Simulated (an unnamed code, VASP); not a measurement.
## Bi in VASP and in the unnamed code

```
Bi
1.0
     6.42687    0.00000    0.00000
     0.00000    6.42687    0.00000
     0.00000    0.00000    6.42687
Bi
8
Cartesian
  0.0000 0.0000 6.4269
  3.2134 3.2134 3.2134
  1.6067 0.0000 3.2134
  4.8202 6.4269 3.2134
  3.2134 1.6067 0.0000
  3.2134 4.8202 6.4269
  6.4269 3.2134 1.6067
  6.4269 3.2134 4.8202
```

Alike in both runs: functional revPBE; k mesh 4 × 4 × 4; occupations fermi-dirac, width 0.1 eV; no spin polarisation.

The unnamed code relaxed the structure, and its values are those at the end. VASP's run is a single point on that final structure, the one shown.

```csv
,VASP,unnamed code
version,VASP 6.6.1,unnamed code
potentials or method,"VASP PAW PBE potentials, release 64 (Bi_d)","plane waves (420 eV) with PAW, scalar-relativistic"
plane-wave cutoff (eV),520,420
valence electrons in the cell,120,120
```

|  | VASP | unnamed code | unnamed code less VASP |
| --- | --- | --- | --- |
| pressure (GPa) | -0.1 | 0.0 | +0.06 |

VASP's potentials were made for PBE, not for revPBE. With one functional, cell and mesh, what is left measures potentials, basis and numerics.

Neither program's run includes spin-orbit coupling.

How long it took:

- unnamed code: 12 s of wall time on 4 threads of an Arm Neoverse V2, started by `dft run input.yaml --threads 4 --pin off --max-ram 8192MiB --backend cpu --events-out ev --progress --plain --runs-dir out`.

Each time is that of a single run on a host shared with other jobs, which can slow it. The unnamed code's time covers its whole relaxation, of 5 steps. The unnamed code was a development build.
